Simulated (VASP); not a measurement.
# Rb2TlAu2Se2 (P1) in VASP: single point with PBE

Aim: the single point of Rb2TlAu2Se2 with PBE.

Program: VASP 6.6.1. These are calculated values, not measurements. Logs are shortened: lines on timing, memory, paths and dates and some standing lists are left out, and cuts for length are marked.

### 1 The cell of the first run

The typed cell holds 7 atoms: a = 5.684 Å, b = 5.348 Å, c = 6.905 Å, α = 86.07°, β = 89.35°, γ = 98.75°.

### 2 Single point, PBE

The input, INCAR:

```
ALGO = Normal ; EDIFF = 1E-6
ENCUT = 400 ; GGA = PE
GGA_COMPAT = F ; ISIF = 2
ISMEAR = -1 ; LASPH = T
LCHARG = F ; LREAL = F
LWAVE = F ; NBANDS = 42
NELM = 120 ; PREC = Accurate
SIGMA = 0.0913
```

The input, KPOINTS:

```
Automatic mesh
0
Gamma
  3 4 3
  0.5 0 0
```

The input, POSCAR:

```
Rb2TlAu2Se2
1.0
    3.7240110000      4.2946590000     -0.0290170000
    3.4573040000     -4.0765700000     -0.1850430000
    0.2126740000     -0.1267580000     -6.9001020000
Rb Au Se Tl
2 2 2 1
Direct
    0.3748380000      0.6087410000      0.7510480000
    0.6318710000      0.3684340000      0.2612930000
    0.9946730000      0.0115820000      0.9956360000
    0.9863640000      0.9803510000      0.4979540000
    0.7977120000      0.2014980000      0.7370990000
    0.2080200000      0.8061580000      0.2344920000
    0.6244230000      0.8773770000      0.1152850000
```

Potentials or basis: VASP PAW PBE potentials, release 64 (Rb_sv, Au, Se, Tl_d).

Launch:

```
cat potpaw_PBE.64/Rb_sv/POTCAR potpaw_PBE.64/Au/POTCAR potpaw_PBE.64/Se/POTCAR potpaw_PBE.64/Tl_d/POTCAR > POTCAR
mpirun -np 1 vasp_std > vasp.out
```

OUTCAR:

```text
EDIFF = 1E-6
   ENCUT = 400
   GGA = PE
   ISIF = 2
   ISMEAR = -1
   LASPH = T
   LREAL = F
   NELM = 120
   PREC = Accurate

 ion  position               nearest neighbor table
   1  0.375  0.609  0.751-   7 3.22   5 3.49   4 3.58   5 3.66   5 3.67   6 3.72   3 3.74   6 3.82
                             3 3.85   2 4.03   2 4.03   4 4.05   4 4.23   3 4.27   7 4.66   7 4.91
   2  0.632  0.368  0.261-   7 2.84   7 2.87   4 3.45   5 3.52   6 3.57   3 3.58   6 3.60   6 3.72
                             5 3.93   4 4.03   1 4.03   1 4.03   3 4.04   4 4.19   3 4.32   1 5.13
   3  0.995  0.012  0.996-   7 2.25   6 2.37   5 2.37   4 3.45   4 3.46   2 3.58   1 3.74   7 3.84
                             1 3.85   2 4.04   1 4.27   2 4.32
   4  0.986  0.980  0.498-   5 2.43   6 2.51   7 3.39   3 3.45   2 3.45   3 3.46   1 3.58   2 4.03
                             1 4.05   2 4.19   1 4.23
   5  0.798  0.201  0.737-   3 2.37   4 2.43   7 3.10   1 3.49   2 3.52   1 3.66   1 3.67   2 3.93

   6  0.208  0.806  0.234-   3 2.37   7 2.46   4 2.51   2 3.57   2 3.60   2 3.72   1 3.72   1 3.82

   7  0.624  0.877  0.115-   3 2.25   6 2.46   2 2.84   2 2.87   5 3.10   1 3.22   4 3.39   3 3.84
                             1 4.66   1 4.91

  LATTYP: Found a triclinic cell.
 ALAT       =     7.1878139670
 B/A-ratio  =     1.9371378908
 C/A-ratio  =     2.3972066865
 COS(alpha) =     0.0083918587
 COS(beta)  =     0.5626917377
 COS(gamma) =     0.8226034972

  Lattice vectors:

 A1 = (   7.1813150000,   0.2180890000,  -0.2140600000)
 A2 = (  11.1180000000,   4.3859900000,  -7.1431790000)
 A3 = (  10.2132710000,  -3.6049650000,  13.4011010000)

Analysis of symmetry for initial positions (statically):
=====================================================================
 Subroutine PRICEL returns:
 Original cell was already a primitive cell.

 Routine SETGRP: Setting up the symmetry group for a
 triclinic supercell.

 Subroutine GETGRP returns: Found  1 space group operations
 (whereof  1 operations were pure point group operations)
 out of a pool of  2 trial point group operations.

The static configuration has the point symmetry C_1 .

Analysis of symmetry for dynamics (positions and initial velocities):
=====================================================================
 Subroutine PRICEL returns:
 Original cell was already a primitive cell.

 Routine SETGRP: Setting up the symmetry group for a
 triclinic supercell.

 Subroutine GETGRP returns: Found  1 space group operations
 (whereof  1 operations were pure point group operations)
 out of a pool of  2 trial point group operations.

[... 110 lines left out ...]
   ISIF   =      2    stress and relaxation
   ISYM   =      2    0-nonsym 1-usesym 2-fastsym
   POTIM  = 0.5000    time-step for ionic-motion
   TEBEG  =    0.0;   TEEND  =   0.0 temperature during run
   PSTRESS=    0.0 pullay stress
   NELECT =      65.0000    total number of electrons
   NUPDOWN=      -1.0000    fix difference up-down
   EMIN   =  10.00;   EMAX   =-10.00  energy-range for DOS
   EFERMI =   0.00;   METHOD = LEGACY
   ISMEAR =    -1;   SIGMA  =   0.09  broadening in eV -4-tet -1-fermi 0-gaus
   EFERMI_NEDOS =   21; number of points for ismear=-14 and -15
   IALGO  =     38    algorithm
   IMIX   =      4    mixing-type and parameters
     AMIX     =   0.40;   BMIX     =  1.00
     AMIX_MAG =   1.60;   BMIX_MAG =  1.00
  volume/ion in A,a.u.               =      29.56       199.50
  Fermi-wavevector in a.u.,A,eV,Ry     =   1.112844  2.102971 16.849763  1.238423
  Thomas-Fermi vector in A             =   2.249423
   LORBIT       =      0    0 simple, 1 ext, 2 COOP (PROOUT), +10 PAW based schemes
   GGA     = PE    functional components
   LHFCALC =     F    Hartree Fock is set to
   AEXX    =    0.0000 exact exchange contribution
   IVDW    =     0    specifies the selected vdW correction
   LEPSILON=     F    determine dielectric tensor
   LRPA    =     F    only Hartree local field effects (RPA)
 non-spin polarized calculation
  energy-cutoff  :      400.00
  volume of cell :      206.94
 maximum number of plane-waves:      3770
 NGX is ok and might be reduce to    40
   NGX = 19   NGY = 17   NGZ = 23

 number of electron      65.0000005 magnetization

 Free energy of the ion-electron system (eV)
  ---------------------------------------------------
  ext. energy  EPLUGINS =         0.00000000
  ---------------------------------------------------
  free energy    TOTEN  =       -16.05692478 eV

  energy without entropy =      -15.97392598  energy(sigma->0) =      -16.01542538

 E-fermi :   4.5594     XC(G=0):  -8.8790

 val. band max:        4.5342061595   @ k =   0.5000  -0.0000  -0.0000
 cond. band min:       4.6434720300   @ k =   0.1667   0.2500   0.3333
 fundamental gap:      0.1092658705
 Fermi energy:         4.5593669346

 k-point     1 :       0.1667    0.0000    0.0000
  band No.  band energies     occupation
      1     -24.1463      2.00000
      2     -23.6809      2.00000
      3     -10.9880      2.00000
      4      -9.7945      2.00000
      5      -9.3263      2.00000
      6      -9.0841      2.00000
[... 844 lines left out ...]
     41       8.6917      0.00000
     42       9.3155      0.00000

------------------------ aborting loop because EDIFF is reached ----------------------------------------

  FORCE on cell =-STRESS in cart. coord.  units (eV):
  Direction    XX          YY          ZZ          XY          YZ          ZX
  --------------------------------------------------------------------------------------
  -------------------------------------------------------------------------------------
  Total       23.2012388     20.4709117     14.4811519      6.3898358      2.1507655      7.3692938
  in kB      179.6334514    158.4941455    112.1189832     49.4727145     16.6521036     57.0560774
  external PRESSURE =     150.0821934 kB  Pullay stress =       0.0000000 kB

 VOLUME and BASIS-vectors are now :
 -----------------------------------------------------------------------------
  energy-cutoff  :      400.00
  volume of cell :      206.94
      direct lattice vectors                 reciprocal lattice vectors
     3.724011000  4.294659000 -0.029017000     0.135816826  0.115091038  0.002071853
     3.457304000 -4.076570000 -0.185043000     0.143219963 -0.124144537  0.006694897
     0.212674000 -0.126758000 -6.900102000    -0.004411942  0.002845245 -0.145113647

 POSITION                                       TOTAL-FORCE (eV/Angst)
 -----------------------------------------------------------------------------------
      3.66023     -0.96698     -5.30583        -0.514409     -0.170150      0.768042
      3.68245      1.17860     -1.88946         0.018323      0.153345     -1.460745
      3.95596      4.09836     -6.90100         7.365681      4.227336      3.161546
      7.16850      0.17651     -3.64596        -0.240605      0.132566      0.337546
      3.82409      2.51105     -5.14649         0.484670     -1.460771      1.180920
      3.61167     -2.42271     -1.77323        -1.754791     -0.460437     -2.213248
      5.38324     -0.90962     -0.97595        -5.358869     -2.421890     -1.774061
 -----------------------------------------------------------------------------------
    total drift:                                0.000554     -0.000311      0.000250

  FREE ENERGIE OF THE ION-ELECTRON SYSTEM (eV)
  ---------------------------------------------------
  free  energy   TOTEN  =       -16.0569247781 eV

  energy  without entropy=      -15.9739259825  energy(sigma->0) =      -16.01542538
```

It took 92 s on 1 thread of Intel Xeon (Emerald Rapids), shared host; peak memory 0.31 GiB.

What came out:

```
Free energy            : -16.0569 eV
Pressure               : 15.0 GPa
Largest force          : 9.062 eV/Å
Band gap on the k mesh : zero (an odd number of electrons rules out a gap without spin polarisation)
```

Forces in eV/Å, atoms in the order of the input:
```
Rb  -0.514 -0.170  0.768
Rb   0.018  0.153 -1.461
Au   7.366  4.227  3.162
Au  -0.241  0.133  0.338
Se   0.485 -1.461  1.181
Se  -1.755 -0.460 -2.213
Tl  -5.359 -2.422 -1.774
```

Stress tensor (GPa, compression positive):
```
17.96  4.95  5.71
 4.95 15.85  1.67
 5.71  1.67 11.21
```

Levels at points of the mesh, in eV from the Fermi level:
```csv
k point,band 30,band 31,band 32,band 33,band 34,band 35,band 36,band 37
"(0.50, 0.00, 0.00)",-3.34,-2.22,-0.80,-0.03,0.89,1.11,1.76,2.06
"(0.50, 0.50, 0.00)",-3.27,-2.16,-1.19,-0.68,0.66,1.06,1.38,2.14
```

Caveat: the k points lie up to 0.37 Å⁻¹ apart, too coarse for converged energies and pressures of a metal; spin-orbit coupling is left out, which moves the levels of the heavy elements; forces of over 1 eV/Å act on the atoms, so gaps and moduli don't describe the material at rest.

The gap in the log of VASP goes by the Fermi energy; the results here count the filled bands.